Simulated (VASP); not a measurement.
# Ni (P6_3/mmc) in VASP: a series of runs

Runs on Ni. Level: revPBE. Tasks: single point, relaxation of cell and atoms.

Everything below comes from runs of VASP 6.6.1. Logs are shortened: lines on timing, memory, paths and dates and some standing lists are left out, and cuts for length are marked.

## (1) The cell of the first run

Symmetry: P6_3/mmc, No. 194, hexagonal system. The conventional cell has a = 2.534 Å, b = 2.534 Å, c = 8.302 Å, α = 90.00°, β = 90.00°, γ = 120.00°. Ni (site symmetry -3m) has 12 Ni at 2.53 to 2.54 Å within 3.3 Å. Ni (site symmetry -6m2) has 12 Ni at 2.53 to 2.54 Å within 3.3 Å.

This isn't the form of Ni at room conditions, which is fcc.

## (2) Single point, revPBE (11.54 Å³/atom)

Contents of INCAR:

```
PREC = Accurate ; ENCUT = 520
EDIFF = 1E-7 ; ISMEAR = -1
SIGMA = 0.1 ; LREAL = False
LASPH = True ; NELM = 60
ALGO = Normal ; ISIF = 2
LWAVE = False ; LCHARG = True
GGA = RE ; LELF = True
LVHAR = True ; NBANDS = 28
```

Contents of KPOINTS:

```
regular mesh
0
Gamma
  16 16 5
```

Contents of POSCAR:

```
Ni
1.0
    2.5339916804      0.0000000000      0.0000000000
   -1.2669958402      2.1945011682      0.0000000000
    0.0000000000      0.0000000000      8.3024077450
Ni
4
Direct
    0.0000000000      0.0000000000      0.0000000000
    0.0000000000      0.0000000000      0.5000000000
    0.3333333333      0.6666666667      0.2500000000
    0.6666666667      0.3333333333      0.7500000000
```

Potentials or basis: VASP PAW PBE potentials, release 64 (Ni).

Command:

```console
cat potpaw_PBE.64/Ni/POTCAR > POTCAR
mpirun -np 1 vasp_std > vasp.out
```

OUTCAR:

```text
PREC = Accurate
   ENCUT = 520
   EDIFF = 1E-7
   ISMEAR = -1
   LREAL = False
   LASPH = True
   NELM = 60
   ISIF = 2
   GGA = RE

 ion  position               nearest neighbor table
   1  0.000  0.000  0.000-   3 2.54   4 2.54   3 2.54   4 2.54   4 2.54   3 2.54
   2  0.000  0.000  0.500-   3 2.54   4 2.54   3 2.54   4 2.54   4 2.54   3 2.54
   3  0.333  0.667  0.250-   1 2.54   2 2.54   1 2.54   2 2.54   1 2.54   2 2.54
   4  0.667  0.333  0.750-   1 2.54   2 2.54   1 2.54   2 2.54   1 2.54   2 2.54

  LATTYP: Found a hexagonal cell.
 ALAT       =     2.5339916804
 C/A-ratio  =     3.2764147606

  Lattice vectors:

 A1 = (   2.5339916804,   0.0000000000,   0.0000000000)
 A2 = (  -1.2669958402,   2.1945011682,   0.0000000000)
 A3 = (   0.0000000000,   0.0000000000,   8.3024077450)

Analysis of symmetry for initial positions (statically):
=====================================================================
 Subroutine PRICEL returns:
 Original cell was already a primitive cell.

 Routine SETGRP: Setting up the symmetry group for a
 hexagonal supercell.

 Subroutine GETGRP returns: Found 24 space group operations
 (whereof 12 operations were pure point group operations)
 out of a pool of 24 trial point group operations.

The static configuration has the point symmetry D_3d.
 The point group associated with its full space group is D_6h.

Analysis of symmetry for dynamics (positions and initial velocities):
=====================================================================
 Subroutine PRICEL returns:
 Original cell was already a primitive cell.

 Routine SETGRP: Setting up the symmetry group for a
 hexagonal supercell.

 Subroutine GETGRP returns: Found 24 space group operations
 (whereof 12 operations were pure point group operations)
 out of a pool of 24 trial point group operations.

The dynamic configuration has the point symmetry D_3d.
 The point group associated with its full space group is D_6h.

 Subroutine INISYM returns: Found 24 space group operations
 (whereof 12 operations are pure point group operations),
 and found     1 'primitive' translations

----------------------------------------------------------------------------------------

                                     Primitive cell

  volume of cell :      46.1684

  direct lattice vectors                    reciprocal lattice vectors
     2.533991680  0.000000000  0.000000000     0.394634287  0.227842212  0.000000000
    -1.266995840  2.194501168  0.000000000     0.000000000  0.455684424  0.000000000
     0.000000000  0.000000000  8.302407745     0.000000000  0.000000000  0.120446987

  length of vectors
     2.533991680  2.533991680  8.302407745     0.455684424  0.455684424  0.120446987

  position of ions in fractional coordinates (direct lattice)
     0.000000000  0.000000000  0.000000000
     0.000000000  0.000000000  0.500000000
     0.333333333  0.666666667  0.250000000
     0.666666667  0.333333333  0.750000000

  ion indices of the primitive-cell ions
   primitive index   ion index
                 1           1
                 2           2
                 3           3
                 4           4

----------------------------------------------------------------------------------------

 KPOINTS: regular mesh

Automatic generation of k-mesh.
 Grid dimensions read from file:
 generate k-points for:   16   16    5

 Generating k-lattice:

  Cartesian coordinates                     Fractional coordinates (reciprocal lattice)
     0.024664643  0.014240138  0.000000000     0.062500000 -0.000000000  0.000000000
     0.000000000  0.028480276  0.000000000     0.000000000  0.062500000  0.000000000
     0.000000000  0.000000000  0.024089397     0.000000000  0.000000000  0.200000000

  Length of vectors
     0.028480276  0.028480276  0.024089397

  Shift w.r.t. Gamma in fractional coordinates (k-lattice)
     0.000000000  0.000000000  0.000000000

 Subroutine IBZKPT returns following result:
 ===========================================

 Found     90 irreducible k-points:

 Following reciprocal coordinates:
            Coordinates               Weight
  0.000000  0.000000  0.000000      1.000000
  0.062500  0.000000  0.000000      6.000000
  0.125000  0.000000  0.000000      6.000000
  0.187500  0.000000  0.000000      6.000000
  0.250000  0.000000  0.000000      6.000000
  0.312500  0.000000  0.000000      6.000000
[... 16 lines left out ...]
  0.187500  0.187500  0.000000      6.000000
  0.250000  0.187500  0.000000     12.000000
 [... further k-points ...]
   k-points           NKPTS =     90   k-points in BZ     NKDIM =     90   number of bands    NBANDS=     28
   number of dos      NEDOS =    301   number of ions     NIONS =      4
   total plane-waves  NPLWV =  25600
   dimension x,y,z NGX =    20 NGY =   20 NGZ =   64
   dimension x,y,z NGXF=    40 NGYF=   40 NGZF=  128
   ions per type =               4
   NGX,Y,Z   is equivalent  to a cutoff of  13.12, 13.12, 12.82 a.u.
   NGXF,Y,Z  is equivalent  to a cutoff of  26.24, 26.24, 25.63 a.u.
 SYSTEM =  unknown system
   PREC   = accura    normal or accurate (medium, high low for compatibility)
   ISTART =      0    job   : 0-new  1-cont  2-samecut
   ICHARG =      2    charge: 1-file 2-atom 10-const
   ISPIN  =      1    spin polarized calculation?
   LNONCOLLINEAR =      F non collinear calculations
   LSORBIT =      F    spin-orbit coupling
   LASPH  =      T    aspherical Exc in radial PAW
   ENCUT  =  520.0 eV  38.22 Ry    6.18 a.u.   4.71  4.71 15.44*2*pi/ulx,y,z
   NELM   =     60;   NELMIN=  2; NELMDL= -5     # of ELM steps
   EDIFF  = 0.1E-06   stopping-criterion for ELM
   LREAL  =      F    real-space projection
   EDIFFG = 0.1E-05   stopping-criterion for IOM
   NSW    =      0    number of steps for IOM
   IBRION =     -1    ionic relax: 0-MD 1-quasi-New 2-CG
   NFREE  =      0    steps in history (QN), initial steepest desc. (CG)
   ISIF   =      2    stress and relaxation
   ISYM   =      2    0-nonsym 1-usesym 2-fastsym
   POTIM  = 0.5000    time-step for ionic-motion
   TEBEG  =    0.0;   TEEND  =   0.0 temperature during run
   PSTRESS=    0.0 pullay stress
   NELECT =      40.0000    total number of electrons
   NUPDOWN=      -1.0000    fix difference up-down
   EMIN   =  10.00;   EMAX   =-10.00  energy-range for DOS
   EFERMI =   0.00;   METHOD = LEGACY
   ISMEAR =    -1;   SIGMA  =   0.10  broadening in eV -4-tet -1-fermi 0-gaus
   EFERMI_NEDOS =   21; number of points for ismear=-14 and -15
   IALGO  =     38    algorithm
   IMIX   =      4    mixing-type and parameters
     AMIX     =   0.40;   BMIX     =  1.00
     AMIX_MAG =   1.60;   BMIX_MAG =  1.00
  volume/ion in A,a.u.               =      11.54        77.89
  Fermi-wavevector in a.u.,A,eV,Ry     =   1.560677  2.949253 33.139900  2.435714
  Thomas-Fermi vector in A             =   2.663854
   LORBIT       =      0    0 simple, 1 ext, 2 COOP (PROOUT), +10 PAW based schemes
   GGA     = RE    functional components
   LHFCALC =     F    Hartree Fock is set to
   AEXX    =    0.0000 exact exchange contribution
   IVDW    =     0    specifies the selected vdW correction
   LEPSILON=     F    determine dielectric tensor
   LRPA    =     F    only Hartree local field effects (RPA)
 non-spin polarized calculation
  energy-cutoff  :      520.00
  volume of cell :       46.17
 maximum number of plane-waves:      1255
 NGX is ok and might be reduce to    20
   NGX =  9   NGY =  9   NGZ = 31

 number of electron      40.0000012 magnetization

 Free energy of the ion-electron system (eV)
  ---------------------------------------------------
  ext. energy  EPLUGINS =         0.00000000
  ---------------------------------------------------
  free energy    TOTEN  =       -20.13969396 eV

  energy without entropy =      -19.76027272  energy(sigma->0) =      -19.94998334

 E-fermi :   8.5147     XC(G=0): -12.8162

 val. band max:        8.5138887420   @ k =   0.3125   0.0000   0.0000
 cond. band min:       8.5149663839   @ k =   0.3125   0.2500   0.4000
 fundamental gap:      0.0010776419
 Fermi energy:         8.5146902799

 k-point     1 :       0.0000    0.0000    0.0000
  band No.  band energies     occupation
      1       0.0538      2.00000
      2       2.2082      2.00000
      3       2.2085      2.00000
      4       4.3922      2.00000
      5       6.4468      2.00000
      6       6.4716      2.00000
[... 20 lines left out ...]
     27      22.5029      0.00000
     28      30.4635      0.00000

 k-point     2 :       0.0625    0.0000    0.0000
  band No.  band energies     occupation
      1       0.1843      2.00000
      2       2.3239      2.00000
      3       2.3243      2.00000
      4       4.4756      2.00000
      5       6.3807      2.00000
      6       6.4385      2.00000
[... 20 lines left out ...]
     27      22.6006      0.00000
     28      29.1627      0.00000

 k-point     3 :       0.1250    0.0000    0.0000
  band No.  band energies     occupation
      1       0.5703      2.00000
      2       2.6590      2.00000
      3       2.6595      2.00000
      4       4.7075      2.00000
      5       6.2341      2.00000
      6       6.3536      2.00000
[... 20 lines left out ...]
     27      22.8872      0.00000
     28      26.2550      0.00000

 k-point     4 :       0.1875    0.0000    0.0000
  band No.  band energies     occupation
      1       1.1932      2.00000
      2       3.1701      2.00000
      3       3.1710      2.00000
      4       5.0222      2.00000
      5       6.0788      2.00000
      6       6.2021      2.00000
[... 578 lines left out ...]
     27      18.8906      0.00000
     28      19.2189      0.00000

 k-point    23 :       0.1875    0.1875    0.0000
  band No.  band energies     occupation
      1       3.1956      2.00000
      2       4.4902      2.00000
      3       4.4961      2.00000
      4       5.6221      2.00000
      5       5.6361      2.00000
      6       5.8104      2.00000
[... 20 lines left out ...]
     27      19.8545      0.00000
     28      21.7342      0.00000

 k-point    24 :       0.2500    0.1875    0.0000
  band No.  band energies     occupation
      1       4.0690      2.00000
      2       4.8338      2.00000
      3       4.8489      2.00000
      4       5.5153      2.00000
      5       5.5690      2.00000
      6       5.8099      2.00000
[... 20 lines left out ...]
     27      18.9181      0.00000
     28      19.5740      0.00000

 [... further k-points ...]

------------------------ aborting loop because EDIFF is reached ----------------------------------------

  FORCE on cell =-STRESS in cart. coord.  units (eV):
  Direction    XX          YY          ZZ          XY          YZ          ZX
  --------------------------------------------------------------------------------------
  -------------------------------------------------------------------------------------
  Total       -1.8032528     -1.8032528     -1.8255087     -0.0000000      0.0000000     -0.0000000
  in kB      -62.5780647    -62.5780647    -63.3504083     -0.0000000      0.0000000     -0.0000000
  external PRESSURE =     -62.8355126 kB  Pullay stress =       0.0000000 kB

 VOLUME and BASIS-vectors are now :
 -----------------------------------------------------------------------------
  energy-cutoff  :      520.00
  volume of cell :       46.17
      direct lattice vectors                 reciprocal lattice vectors
     2.533991680  0.000000000  0.000000000     0.394634287  0.227842212  0.000000000
    -1.266995840  2.194501168  0.000000000     0.000000000  0.455684424  0.000000000
     0.000000000  0.000000000  8.302407745     0.000000000  0.000000000  0.120446987

 POSITION                                       TOTAL-FORCE (eV/Angst)
 -----------------------------------------------------------------------------------
      0.00000      0.00000      0.00000        -0.000000      0.000000      0.000000
      0.00000      0.00000      4.15120        -0.000000      0.000000      0.000000
     -0.00000      1.46300      2.07560         0.000000     -0.000000      0.000000
      1.26700      0.73150      6.22681        -0.000000      0.000000      0.000000
 -----------------------------------------------------------------------------------
    total drift:                                0.000000     -0.000000      0.000000

  FREE ENERGIE OF THE ION-ELECTRON SYSTEM (eV)
  ---------------------------------------------------
  free  energy   TOTEN  =       -20.1396939568 eV

  energy  without entropy=      -19.7602727186  energy(sigma->0) =      -19.94998334
```

It took 4 min on 1 thread of AMD EPYC 7R13, shared host; peak memory 0.19 GiB.

What came out:

```yaml
Free_energy: -20.1397 eV
Pressure: -6.3 GPa
Band_gap_on_the_k_mesh: zero (bands 20 and 21 overlap by 0.52 eV)
```

Caveat: the cell stands under tension; the PAW data sets were made with another functional, which shifts forces and pressure a little; the run has no spin polarisation.

## (3) Single point, revPBE (12.43 Å³/atom)

This run uses another cell than the first one, of 12.43 Å³/atom.

Contents of INCAR:

```
SYSTEM = Ni
PREC     = Accurate       ! precision mode
ENCUT    = 520            ! plane-wave cutoff, eV
EDIFF    = 1E-6           ! SCF threshold, eV
ISMEAR   = -1             ! smearing method
SIGMA    = 0.1            ! smearing width, eV
LREAL    = .FALSE.        ! projectors in reciprocal space
LASPH    = .TRUE.         ! aspherical terms in the spheres
NELM     = 80             ! most SCF steps
ALGO     = Normal         ! electronic algorithm
ISIF     = 2              ! what is computed and relaxed
LWAVE    = .FALSE.        ! write WAVECAR
LCHARG   = .TRUE.         ! write CHGCAR
GGA      = RE             ! functional
LELF     = .TRUE.         ! ELF
LVHAR    = .TRUE.       
NBANDS   = 28             ! bands
```

Contents of KPOINTS:

```
Automatic mesh
0
G
  16 16 5
  0 0 0
```

Contents of POSCAR:

```
Ni
1.0
    2.5973675623      0.0000000000      0.0000000000
   -1.2986837811      2.2493862919      0.0000000000
    0.0000000000      0.0000000000      8.5100534199
Ni
4
Direct
    0.0000000000      0.0000000000      0.0000000000
    0.0000000000      0.0000000000      0.5000000000
    0.3333333333      0.6666666667      0.2500000000
    0.6666666667      0.3333333333      0.7500000000
```

Potentials or basis: VASP PAW PBE potentials, release 64 (Ni).

Command:

```console
cat potpaw_PBE.64/Ni/POTCAR > POTCAR
mpirun -np 1 vasp_std > vasp.out
```

It took 3.8 min on 1 thread of AMD EPYC 7R13, shared host; peak memory 0.2 GiB.

It converged, with:

| Quantity | Value |
| --- | --- |
| Free energy | -19.8898 eV |
| Pressure | -15.4 GPa |
| Band gap on the k mesh | zero (bands 20 and 21 overlap by 0.47 eV) |

Levels at points of the mesh, in eV from the Fermi level:
```
           k point  band 17  band 18  band 19  band 20  band 21  band 22  band 23  band 24
(0.00, 0.00, 0.00)    -0.81    -0.57    -0.57    -0.39    -0.39    -0.09    -0.09     0.04
(0.50, 0.00, 0.00)     0.00     0.05     0.05     0.07     0.55     1.51     2.32     2.83
```

Caveat: the cell stands under tension; the PAW data sets were made with another functional, which shifts forces and pressure a little; the run has no spin polarisation. Spin polarisation is off, so any magnetic state and its effect on volume and gap are missing.

(Continued in part 2 of 2.)
